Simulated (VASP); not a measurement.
# Mg2HO2 in VASP: a series of runs

The runs below take Mg2HO2 through single point, with PBE+D3(BJ).

Everything below comes from runs of VASP 6.6.1. Logs are shortened: lines on timing, memory, paths and dates and some standing lists are left out, and cuts for length are marked.

### 1 The cell of the first run

The cell holds a slab with vacuum, 10 atoms: a = 6.589 Å, b = 6.589 Å, c = 18.000 Å, α = 90.00°, β = 90.00°, γ = 120.00°.

### 2 Single point, PBE+D3(BJ)

INCAR reads:

```
SYSTEM = Mg2HO2
PREC = Accurate
ENCUT = 520
EDIFF = 1E-6
ISMEAR = 0
SIGMA = 0.05
LREAL = .False.
LASPH = .True.
NELM = 120
ALGO = Normal
ISIF = 2
LWAVE = .False.
LCHARG = .False.
LDIPOL = .True.
IDIPOL = 3
DIPOL = 0.5 0.5 0.238
GGA = PE
IVDW = 12
NBANDS = 28
GGA_COMPAT = .False.
NELMDL = -8
```

KPOINTS reads:

```
Automatic mesh
0
Gamma
  6 6 1
  0 0 0
```

POSCAR reads:

```
Mg2HO2
1.0
    6.5890342344      0.0000000000      0.0000000000
   -3.2945171172      5.7062710334      0.0000000000
    0.0000000000      0.0000000000     18.0000000000
Mg O H
4 4 2
Direct
    0.1666666667      0.3333333333      0.2222222222
    0.1666666667      0.8333333333      0.2222222222
    0.6666666667      0.3333333333      0.2222222222
    0.6666666667      0.8333333333      0.2222222222
    0.3333333333      0.1666666667      0.2222222222
    0.3333333333      0.6666666667      0.2222222222
    0.8333333333      0.1666666667      0.2222222222
    0.8333333333      0.6666666667      0.2222222222
    0.8903101970      0.8903075588      0.3005555556
    0.6096898030      0.6096924412      0.3005555556
```

Potentials or basis: VASP PAW PBE potentials, release 64 (Mg, O, H).

On the command line:

```bash
> cat potpaw_PBE.64/Mg/POTCAR potpaw_PBE.64/O/POTCAR potpaw_PBE.64/H/POTCAR > POTCAR
> mpirun -np 1 vasp_std > vasp.out
```

OUTCAR:

```text
SYSTEM = Mg2HO2
   PREC = Accurate
   ENCUT = 520
   EDIFF = 1E-6
   ISMEAR = 0
   LREAL = .False.
   LASPH = .True.
   NELM = 120
   ISIF = 2
   GGA = PE
   IVDW = 12
   NELMDL = -8
 IVDW          = 12

 ion  position               nearest neighbor table
   1  0.167  0.333  0.222-   5 1.90   7 1.90   6 1.90   3 3.29   3 3.29   2 3.29   2 3.29   4 3.29
                             4 3.29
   2  0.167  0.833  0.222-   6 1.90   8 1.90   5 1.90   4 3.29   4 3.29   3 3.29   1 3.29   1 3.29
                             3 3.29
   3  0.667  0.333  0.222-   7 1.90   5 1.90   8 1.90   1 3.29   1 3.29   2 3.29   4 3.29   4 3.29
                             2 3.29
   4  0.667  0.833  0.222-   8 1.90   6 1.90   7 1.90  10 1.94   9 1.94   2 3.29   2 3.29   1 3.29
                             3 3.29   3 3.29   1 3.29
   5  0.333  0.167  0.222-   1 1.90   3 1.90   2 1.90
   6  0.333  0.667  0.222-   2 1.90   4 1.90   1 1.90
   7  0.833  0.167  0.222-   3 1.90   1 1.90   4 1.90
   8  0.833  0.667  0.222-   4 1.90   2 1.90   3 1.90
   9  0.890  0.890  0.301-   4 1.94
  10  0.610  0.610  0.301-   4 1.94

  LATTYP: Found a hexagonal cell.
 ALAT       =     6.5890342344
 C/A-ratio  =     2.7318115766

  Lattice vectors:

 A1 = (   6.5890342344,   0.0000000000,   0.0000000000)
 A2 = (  -3.2945171172,   5.7062710334,   0.0000000000)
 A3 = (   0.0000000000,   0.0000000000,  18.0000000000)

Analysis of symmetry for initial positions (statically):
=====================================================================
 Subroutine PRICEL returns:
 Original cell was already a primitive cell.

 Routine SETGRP: Setting up the symmetry group for a
 hexagonal supercell.

 Subroutine GETGRP returns: Found  2 space group operations
 (whereof  1 operations were pure point group operations)
 out of a pool of 24 trial point group operations.

The static configuration has the point symmetry C_1 .
 The point group associated with its full space group is C_1h.

Analysis of symmetry for dynamics (positions and initial velocities):
=====================================================================
 Subroutine PRICEL returns:
 Original cell was already a primitive cell.

 Routine SETGRP: Setting up the symmetry group for a
 hexagonal supercell.

 Subroutine GETGRP returns: Found  2 space group operations
 (whereof  1 operations were pure point group operations)
 out of a pool of 24 trial point group operations.
[... 120 lines left out ...]
   EFERMI =   0.00;   METHOD = LEGACY
   ISMEAR =     0;   SIGMA  =   0.05  broadening in eV -4-tet -1-fermi 0-gaus
   EFERMI_NEDOS =   21; number of points for ismear=-14 and -15
   IALGO  =     38    algorithm
   IMIX   =      4    mixing-type and parameters
     AMIX     =   0.40;   BMIX     =  1.00
     AMIX_MAG =   1.60;   BMIX_MAG =  1.00
  volume/ion in A,a.u.               =      67.68       456.71
  Fermi-wavevector in a.u.,A,eV,Ry     =   0.604068  1.141522  4.964735  0.364898
  Thomas-Fermi vector in A             =   1.657283
   LORBIT       =      0    0 simple, 1 ext, 2 COOP (PROOUT), +10 PAW based schemes
   GGA     = PE    functional components
   LHFCALC =     F    Hartree Fock is set to
   AEXX    =    0.0000 exact exchange contribution
   IVDW    =    12    specifies the selected vdW correction
   LEPSILON=     F    determine dielectric tensor
   LRPA    =     F    only Hartree local field effects (RPA)
 non-spin polarized calculation
 Gauss-broadening in eV      SIGMA  =   0.05
  energy-cutoff  :      520.00
  volume of cell :      676.78
 maximum number of plane-waves:     18271
 NGX is ok and might be reduce to    50
   NGX = 25   NGY = 25   NGZ = 67

 dipolmoment           0.000000      0.000000     -0.013489 electrons x Angstroem

 number of electron      34.0000009 magnetization

 dipolmoment           0.000000      0.000000      0.182908 electrons x Angstroem

 Free energy of the ion-electron system (eV)
  ---------------------------------------------------
  ext. energy  EPLUGINS =         0.00000000
  ---------------------------------------------------
  free energy    TOTEN  =       -46.16763547 eV

  energy without entropy =      -46.16763547  energy(sigma->0) =      -46.16763547

 E-fermi :  -3.3916     XC(G=0):  -2.2737

 val. band max:       -3.6275504289   @ k =   0.3333   0.3333   0.0000
 cond. band min:      -2.8321291259   @ k =   0.0000   0.0000   0.0000
 fundamental gap:      0.7954213029
 Fermi energy:        -3.3916449774

 k-point     1 :       0.0000    0.0000    0.0000
  band No.  band energies     occupation
      1     -20.7319      2.00000
      2     -20.2014      2.00000
      3     -19.9714      2.00000
      4     -19.9661      2.00000
      5      -8.4838      2.00000
      6      -8.0084      2.00000
[... 392 lines left out ...]
     27       2.5767      0.00000
     28       3.3365      0.00000

------------------------ aborting loop because EDIFF is reached ----------------------------------------

 vacuum level on the upper side and lower side of the slab       (xc-potential included)         0.415        -0.444

 Edisp (eV)   -0.75152

 E8    (eV) :    -0.3002

  FORCE on cell =-STRESS in cart. coord.  units (eV):
  Direction    XX          YY          ZZ          XY          YZ          ZX
  --------------------------------------------------------------------------------------
  -------------------------------------------------------------------------------------
  Total       1.36966    -0.59570     2.28346    -1.70205     0.22870    -0.39613
  in kB       3.24248    -1.41023     5.40576    -4.02937     0.54142    -0.93778
  external pressure =        2.41 kB  Pullay stress =        0.00 kB

 VOLUME and BASIS-vectors are now :
 -----------------------------------------------------------------------------
  energy-cutoff  :      520.00
  volume of cell :      676.78
      direct lattice vectors                 reciprocal lattice vectors
     6.589034234  0.000000000  0.000000000     0.151767310  0.087622897  0.000000000
    -3.294517117  5.706271033  0.000000000     0.000000000  0.175245794  0.000000000
     0.000000000  0.000000000 18.000000000     0.000000000  0.000000000  0.055555556

 POSITION                                       TOTAL-FORCE (eV/Angst)
 -----------------------------------------------------------------------------------
      0.00000      1.90209      4.00000         0.043029     -0.024843      0.228125
     -1.64726      4.75523      4.00000         0.336387      0.141422      0.109372
      3.29452      1.90209      4.00000         0.045719     -0.362030      0.109372
      1.64726      4.75523      4.00000        -0.628891      0.363090     -0.183707
      1.64726      0.95105      4.00000         0.044479     -0.025680     -0.177906
     -0.00000      3.80418      4.00000        -0.104341     -0.064871     -0.280572
      4.94178      0.95105      4.00000         0.004009      0.122797     -0.280572
      3.29452      3.80418      4.00000         0.541011     -0.312353     -1.220252
      2.93315      5.08034      5.41000        -0.810249     -1.078457      0.848070
      2.00862      3.47907      5.41000         0.528847      1.240925      0.848070
 -----------------------------------------------------------------------------------
    total drift:                               -0.013070     -0.022473     -0.002392

  FREE ENERGIE OF THE ION-ELECTRON SYSTEM (eV)
  ---------------------------------------------------
  free  energy   TOTEN  =       -46.9191538275 eV

  energy  without entropy=      -46.9191538275  energy(sigma->0) =      -46.91915383

 vacuum level on the upper side and lower side of the slab         1.496         0.608
```

stdout:

```text
POSCAR found type information on POSCAR MgO H
 POSCAR found :  3 types and      10 ions
 scaLAPACK will be used
 LDA part: xc-table for (Slater+PW92), standard interpolation
 POSCAR, INCAR and KPOINTS ok, starting setup
 FFT: planning ... GRIDC
 FFT: planning ... GRID_SOFT
 FFT: planning ... GRID
 WAVECAR not read
 entering main loop
```

Run time: 8.6 min. Hardware: 1 thread of Oxide Virtual Turin-like, shared host; peak memory 0.8 GiB.

Results:

- Free energy: -46.9192 eV
- Largest force: 1.593 eV/Å
- Band gap on the k mesh: 0.80 eV (least direct gap 0.88 eV)
- Dispersion energy per atom: -0.075 eV

Forces on the atoms (eV/Å):
```
Mg   0.043 -0.025  0.228
Mg   0.336  0.141  0.109
Mg   0.046 -0.362  0.109
Mg  -0.629  0.363 -0.184
O    0.044 -0.026 -0.178
O   -0.104 -0.065 -0.281
O    0.004  0.123 -0.281
O    0.541 -0.312 -1.220
H   -0.810 -1.078  0.848
H    0.529  1.241  0.848
```

### 3 Single point, PBE+D3(BJ)

INCAR reads:

```
PREC     = Accurate       # precision mode
ENCUT    = 520            # plane-wave cutoff, eV
EDIFF    = 1E-6           # SCF threshold, eV
ISMEAR   = 0              # smearing method
SIGMA    = 0.05           # smearing width, eV
LREAL    = False          # projectors in reciprocal space
LASPH    = True           # aspherical terms in the spheres
NELM     = 120            # most SCF steps
ALGO     = Normal         # electronic algorithm
ISIF     = 2              # what is computed and relaxed
LWAVE    = False          # write WAVECAR
LCHARG   = False          # write CHGCAR
LDIPOL   = True         
IDIPOL   = 3            
DIPOL    = 0.5 0.5 0.238
GGA      = PE             # functional
IVDW     = 12             # dispersion correction
NBANDS   = 28             # bands
GGA_COMPAT= False        
NELMDL   = -8
```

KPOINTS reads:

```
regular mesh
0
Gamma
  6 6 1
```

POSCAR, as its differences from that of step 2:

```diff
@@ -16,3 +16,3 @@
     0.8333333333      0.6666666667      0.2222222222
-    0.8903101970      0.8903075588      0.3005555556
-    0.6096898030      0.6096924412      0.3005555556
+    0.9510935760      0.9510897949      0.3005555556
+    0.5489064240      0.5489102051      0.3005555556
```

Potentials or basis: VASP PAW PBE potentials, release 64 (Mg, O, H).

On the command line:

```bash
> cat potpaw_PBE.64/Mg/POTCAR potpaw_PBE.64/O/POTCAR potpaw_PBE.64/H/POTCAR > POTCAR
> mpirun -np 1 vasp_std > vasp.out
```

Wall time 11 min (1 thread of Oxide Virtual Turin-like, shared host); peak memory 0.76 GiB.

It converged, with:

```yaml
Free_energy: -46.4051 eV
Largest_force: 0.771 eV/Å
Band_gap_on_the_k_mesh: 0.04 eV (least direct gap 0.16 eV)
Dispersion_energy_per_atom: -0.077 eV
```

Forces in eV/Å, atoms in the order of the input:
```
Mg   0.152 -0.088  0.460
Mg   0.089  0.151  0.341
Mg  -0.086 -0.153  0.341
Mg  -0.099  0.057  0.425
O    0.114 -0.066 -0.407
O   -0.122 -0.001 -0.359
O   -0.060  0.106 -0.359
O    0.218 -0.126 -0.729
H   -0.197 -0.103  0.144
H   -0.010  0.222  0.144
```

Levels at points of the mesh, in eV from the valence-band top:
| k point | band 14 | band 15 | band 16 | band 17 | band 18 | band 19 | band 20 | band 21 |
| --- | --- | --- | --- | --- | --- | --- | --- | --- |
| (0.00, 0.00, 0.00) | -2.00 | -1.92 | -1.78 | -0.58 | 0.04 | 2.75 | 4.25 | 4.49 |
| (0.50, 0.00, 0.00) | -2.13 | -1.93 | -1.82 | -0.06 | 0.13 | 3.67 | 3.74 | 5.00 |
| (0.50, 0.50, 0.00) | -2.14 | -1.93 | -1.87 | -0.06 | 0.20 | 3.37 | 3.83 | 4.57 |

(Continued in part 2 of 2.)
